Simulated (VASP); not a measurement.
# Ti3Al (Fm-3m) in VASP: relaxation of cell and atoms with LDA

Aim: the relaxation of cell and atoms of Ti3Al with LDA.

All numbers are computed with VASP 6.6.1; they aren't measurements. Logs are shortened: lines on timing, memory, paths and dates and some standing lists are left out, and cuts for length are marked.

## (1) The cell of the first run

The structure is cubic, space group Fm-3m (No. 225). The conventional cell has a = 6.464 Å, b = 6.464 Å, c = 6.464 Å, α = 90.00°, β = 90.00°, γ = 90.00°. Within 3.7 Å of Ti (site symmetry -43m) lie 10 Ti at 2.80 to 3.23 Å and 4 Al at 2.80 Å. Within 3.7 Å of Ti (site symmetry m-3m) lie 8 Ti at 2.80 Å and 6 Al at 3.23 Å. Within 3.7 Å of Al (site symmetry m-3m) lie 14 Ti at 2.80 to 3.23 Å.

## (2) Relaxation of cell and atoms, LDA

Contents of INCAR:

```
PREC = Accurate
ENCUT = 500
EDIFF = 1E-7
ISMEAR = 0
SIGMA = 0.05
LREAL = F
LASPH = T
NELM = 120
ALGO = Normal
ISIF = 3
LWAVE = F
LCHARG = F
GGA = CA
IBRION = 2
NSW = 80
EDIFFG = -0.01
GGA_COMPAT = F
NELMIN = 4
```

Contents of KPOINTS:

```
regular mesh
0
Gamma
  6 6 6
```

Contents of POSCAR:

```
Ti3Al
1.0
    0.0000000000      3.2317810000      3.2317810000
    3.2317810000      0.0000000000      3.2317810000
    3.2317810000      3.2317810000      0.0000000000
Ti Al
3 1
Direct
    0.7500000000      0.7500000000      0.7500000000
    0.2500000000      0.2500000000      0.2500000000
    0.0000000000      0.0000000000      0.0000000000
    0.5000000000      0.5000000000      0.5000000000
```

Potentials or basis: VASP PAW LDA potentials, release 64 (Ti_sv, Al).

Run with:

```bash
> cat potpaw_LDA.64/Ti_sv/POTCAR potpaw_LDA.64/Al/POTCAR > POTCAR
> mpirun -np 1 vasp_std > vasp.out
```

OUTCAR:

```text
PREC = Accurate
   ENCUT = 500
   EDIFF = 1E-7
   ISMEAR = 0
   LREAL = F
   LASPH = T
   NELM = 120
   ISIF = 3
   GGA = CA
   IBRION = 2
   NSW = 80
   EDIFFG = -0.01
   NELMIN = 4

 ion  position               nearest neighbor table
   1  0.750  0.750  0.750-   4 2.80   4 2.80   4 2.80   3 2.80   4 2.80   3 2.80   3 2.80   3 2.80

   2  0.250  0.250  0.250-   3 2.80   3 2.80   3 2.80   3 2.80   4 2.80   4 2.80   4 2.80   4 2.80

   3  0.000  0.000  0.000-   1 2.80   1 2.80   1 2.80   1 2.80   2 2.80   2 2.80   2 2.80   2 2.80

   4  0.500  0.500  0.500-   2 2.80   2 2.80   2 2.80   1 2.80   2 2.80   1 2.80   1 2.80   1 2.80

  LATTYP: Found a face centered cubic cell.
 ALAT       =     6.4635620000

  Lattice vectors:

 A1 = (   0.0000000000,   3.2317810000,   3.2317810000)
 A2 = (   3.2317810000,   0.0000000000,   3.2317810000)
 A3 = (   3.2317810000,   3.2317810000,   0.0000000000)

Analysis of symmetry for initial positions (statically):
=====================================================================
 Subroutine PRICEL returns:
 Original cell was already a primitive cell.

 Routine SETGRP: Setting up the symmetry group for a
 face centered cubic supercell.

 Subroutine GETGRP returns: Found 48 space group operations
 (whereof 48 operations were pure point group operations)
 out of a pool of 48 trial point group operations.

The static configuration has the point symmetry O_h .

Analysis of symmetry for dynamics (positions and initial velocities):
=====================================================================
 Subroutine PRICEL returns:
 Original cell was already a primitive cell.

 Routine SETGRP: Setting up the symmetry group for a
 face centered cubic supercell.

 Subroutine GETGRP returns: Found 48 space group operations
 (whereof 48 operations were pure point group operations)
 out of a pool of 48 trial point group operations.

The dynamic configuration has the point symmetry O_h .

 Subroutine INISYM returns: Found 48 space group operations
 (whereof 48 operations are pure point group operations),
 and found     1 'primitive' translations

----------------------------------------------------------------------------------------

                                     Primitive cell

  volume of cell :      67.5081

  direct lattice vectors                    reciprocal lattice vectors
     0.000000000  3.231781000  3.231781000    -0.154713454  0.154713454  0.154713454
     3.231781000  0.000000000  3.231781000     0.154713454 -0.154713454  0.154713454
     3.231781000  3.231781000  0.000000000     0.154713454  0.154713454 -0.154713454

  length of vectors
     4.570428521  4.570428521  4.570428521     0.267971562  0.267971562  0.267971562

  position of ions in fractional coordinates (direct lattice)
     0.750000000  0.750000000  0.750000000
     0.250000000  0.250000000  0.250000000
     0.000000000  0.000000000  0.000000000
     0.500000000  0.500000000  0.500000000

  ion indices of the primitive-cell ions
   primitive index   ion index
                 1           1
                 2           2
                 3           3
                 4           4

----------------------------------------------------------------------------------------

 KPOINTS: regular mesh

Automatic generation of k-mesh.
 Grid dimensions read from file:
 generate k-points for:    6    6    6

 Generating k-lattice:

  Cartesian coordinates                     Fractional coordinates (reciprocal lattice)
    -0.025785576  0.025785576  0.025785576     0.166666667  0.000000000  0.000000000
     0.025785576 -0.025785576  0.025785576     0.000000000  0.166666667  0.000000000
     0.025785576  0.025785576 -0.025785576     0.000000000  0.000000000  0.166666667

  Length of vectors
     0.044661927  0.044661927  0.044661927

  Shift w.r.t. Gamma in fractional coordinates (k-lattice)
     0.000000000  0.000000000  0.000000000

 Subroutine IBZKPT returns following result:
 ===========================================

 Found     16 irreducible k-points:

 Following reciprocal coordinates:
            Coordinates               Weight
  0.000000  0.000000  0.000000      1.000000
  0.166667  0.000000  0.000000      8.000000
  0.333333  0.000000  0.000000      8.000000
  0.500000  0.000000  0.000000      4.000000
  0.166667  0.166667  0.000000      6.000000
  0.333333  0.166667  0.000000     24.000000
[... 8 lines left out ...]
 -0.333333  0.333333  0.166667     24.000000
 -0.333333  0.500000  0.166667     12.000000
   k-points           NKPTS =     16   k-points in BZ     NKDIM =     16   number of bands    NBANDS=     23
   number of dos      NEDOS =    301   number of ions     NIONS =      4
   total plane-waves  NPLWV =  46656
   dimension x,y,z NGX =    36 NGY =   36 NGZ =   36
   dimension x,y,z NGXF=    72 NGYF=   72 NGZF=   72
   ions per type =               3   1
   NGX,Y,Z   is equivalent  to a cutoff of  13.09, 13.09, 13.09 a.u.
   NGXF,Y,Z  is equivalent  to a cutoff of  26.19, 26.19, 26.19 a.u.
 SYSTEM =  unknown system
   PREC   = accura    normal or accurate (medium, high low for compatibility)
   ISTART =      0    job   : 0-new  1-cont  2-samecut
   ICHARG =      2    charge: 1-file 2-atom 10-const
   ISPIN  =      1    spin polarized calculation?
   LNONCOLLINEAR =      F non collinear calculations
   LSORBIT =      F    spin-orbit coupling
   LASPH  =      T    aspherical Exc in radial PAW
   ENCUT  =  500.0 eV  36.75 Ry    6.06 a.u.   8.33  8.33  8.33*2*pi/ulx,y,z
   NELM   =    120;   NELMIN=  4; NELMDL= -5     # of ELM steps
   EDIFF  = 0.1E-06   stopping-criterion for ELM
   LREAL  =      F    real-space projection
   EDIFFG = -.1E-01   stopping-criterion for IOM
   NSW    =     80    number of steps for IOM
   IBRION =      2    ionic relax: 0-MD 1-quasi-New 2-CG
   NFREE  =      1    steps in history (QN), initial steepest desc. (CG)
   ISIF   =      3    stress and relaxation
   ISYM   =      2    0-nonsym 1-usesym 2-fastsym
   POTIM  = 0.5000    time-step for ionic-motion
   TEBEG  =    0.0;   TEEND  =   0.0 temperature during run
   PSTRESS=    0.0 pullay stress
   NELECT =      39.0000    total number of electrons
   NUPDOWN=      -1.0000    fix difference up-down
   EMIN   =  10.00;   EMAX   =-10.00  energy-range for DOS
   EFERMI =   0.00;   METHOD = LEGACY
   ISMEAR =     0;   SIGMA  =   0.05  broadening in eV -4-tet -1-fermi 0-gaus
   EFERMI_NEDOS =   21; number of points for ismear=-14 and -15
   IALGO  =     38    algorithm
   IMIX   =      4    mixing-type and parameters
     AMIX     =   0.40;   BMIX     =  1.00
     AMIX_MAG =   1.60;   BMIX_MAG =  1.00
  volume/ion in A,a.u.               =      16.88       113.89
  Fermi-wavevector in a.u.,A,eV,Ry     =   1.363466  2.576578 25.293784  1.859041
  Thomas-Fermi vector in A             =   2.489867
   LORBIT       =      0    0 simple, 1 ext, 2 COOP (PROOUT), +10 PAW based schemes
   GGA     = CA    functional components
   LHFCALC =     F    Hartree Fock is set to
   AEXX    =    0.0000 exact exchange contribution
   IVDW    =     0    specifies the selected vdW correction
   LEPSILON=     F    determine dielectric tensor
   LRPA    =     F    only Hartree local field effects (RPA)
 conjugate gradient relaxation of ions
 non-spin polarized calculation
 Gauss-broadening in eV      SIGMA  =   0.05
  energy-cutoff  :      500.00
  volume of cell :       67.51
 maximum number of plane-waves:      1736
 NGX is ok and might be reduce to    36

--------------------------------------- Ionic step        1  -------------------------------------------

 number of electron      39.0000007 magnetization

 Free energy of the ion-electron system (eV)
  ---------------------------------------------------
  ext. energy  EPLUGINS =         0.00000000
  ---------------------------------------------------
  free energy    TOTEN  =       -30.32591682 eV

  energy without entropy =      -30.31584284  energy(sigma->0) =      -30.32087983

------------------------ aborting loop because EDIFF is reached ----------------------------------------

  FORCE on cell =-STRESS in cart. coord.  units (eV):
  Direction    XX          YY          ZZ          XY          YZ          ZX
  --------------------------------------------------------------------------------------
  -------------------------------------------------------------------------------------
  Total       -3.6688032     -3.6688032     -3.6688032      0.0000000      0.0000000     -0.0000000
  in kB      -87.0721432    -87.0721432    -87.0721432      0.0000000      0.0000000     -0.0000000
  external PRESSURE =     -87.0721432 kB  Pullay stress =       0.0000000 kB

 VOLUME and BASIS-vectors are now :
 -----------------------------------------------------------------------------
  energy-cutoff  :      500.00
  volume of cell :       67.51
      direct lattice vectors                 reciprocal lattice vectors
     0.000000000  3.231781000  3.231781000    -0.154713454  0.154713454  0.154713454
     3.231781000  0.000000000  3.231781000     0.154713454 -0.154713454  0.154713454
     3.231781000  3.231781000  0.000000000     0.154713454  0.154713454 -0.154713454
[... 39 lines left out ...]
 POSITION                                       TOTAL-FORCE (eV/Angst)
 -----------------------------------------------------------------------------------
      4.63317      4.63317      4.63317        -0.000000      0.000000      0.000000
      1.54439      1.54439      1.54439         0.000000     -0.000000     -0.000000
      3.08878      6.17756      3.08878        -0.000000     -0.000000      0.000000
      3.08878      3.08878      3.08878        -0.000000     -0.000000      0.000000
 -----------------------------------------------------------------------------------
    total drift:                                0.000000      0.000000      0.000000

  FREE ENERGIE OF THE ION-ELECTRON SYSTEM (eV)
  ---------------------------------------------------
  free  energy   TOTEN  =       -30.3926253218 eV

  energy  without entropy=      -30.3816731438  energy(sigma->0) =      -30.38714923

--------------------------------------- Ionic step        3  -------------------------------------------

 number of electron      38.9999992 magnetization

 Free energy of the ion-electron system (eV)
  ---------------------------------------------------
  ext. energy  EPLUGINS =         0.00000000
  ---------------------------------------------------
  free energy    TOTEN  =       -30.47427847 eV

  energy without entropy =      -30.46332112  energy(sigma->0) =      -30.46879979

 E-fermi :   8.6678     XC(G=0): -11.8758

 val. band max:        8.6608863547   @ k =  -0.3333   0.5000   0.1667
 cond. band min:       8.7011836958   @ k =   0.5000   0.3333   0.0000
 fundamental gap:      0.0402973410
 Fermi energy:         8.6678183689

 k-point     1 :       0.0000    0.0000    0.0000
  band No.  band energies     occupation
      1     -47.0723      2.00000
      2     -46.9611      2.00000
      3     -46.7434      2.00000
      4     -23.7744      2.00000
      5     -23.7744      2.00000
      6     -23.7744      2.00000
[... 15 lines left out ...]
     22      11.1185      0.00000
     23      11.1185      0.00000
[... 410 lines left out ...]
 POSITION                                       TOTAL-FORCE (eV/Angst)
 -----------------------------------------------------------------------------------
      4.72208      4.72208      4.72208         0.000000     -0.000000     -0.000000
      1.57403      1.57403      1.57403        -0.000000      0.000000      0.000000
      0.00000     -0.00000      0.00000         0.000000      0.000000      0.000000
      3.14805      3.14805      3.14805         0.000000      0.000000      0.000000
 -----------------------------------------------------------------------------------
    total drift:                                0.000000      0.000000      0.000000

  FREE ENERGIE OF THE ION-ELECTRON SYSTEM (eV)
  ---------------------------------------------------
  free  energy   TOTEN  =       -30.4742784659 eV

  energy  without entropy=      -30.4633211161  energy(sigma->0) =      -30.46879979

 reached required accuracy - stopping structural energy minimisation
```

Wall time 84 s (1 thread of Intel Xeon 8481C, shared host); peak memory 0.18 GiB.

What came out:

* Free energy: -30.4743 eV
* Relaxed volume: 15.60 Å³/atom
* Relaxed cell: a = 4.452 Å, b = 4.452 Å, c = 4.452 Å, α = 60.00°, β = 60.00°, γ = 60.00°
* Space group after relaxing (to 0.1 Å): Fm-3m (No. 225)
* Energy gained by relaxing: 37.1 meV/atom
* Ionic steps: 3
* Pressure after relaxing: -0.1 GPa
* Band gap on the k mesh: zero (an odd number of electrons rules out a gap without spin polarisation)

The path:
| step | energy change (eV) | largest force (eV/Å) | pressure (GPa) | volume (Å³) |
| --- | --- | --- | --- | --- |
| 1 | 0.0000 | 0.0000 | -8.71 | 67.51 |
| 2 | -0.0667 | 0.0000 | 7.99 | 58.94 |
| 3 | -0.1484 | 0.0000 | -0.06 | 62.40 |

Final structure:
```
CELL_PARAMETERS angstrom
0.00000 3.14805 3.14805
3.14805 0.00000 3.14805
3.14805 3.14805 0.00000
ATOMIC_POSITIONS crystal
Ti 0.75000 0.75000 0.75000
Ti 0.25000 0.25000 0.25000
Ti 0.00000 0.00000 0.00000
Al 0.50000 0.50000 0.50000
```

The gap in the log of VASP goes by the Fermi energy; the results here count the filled bands.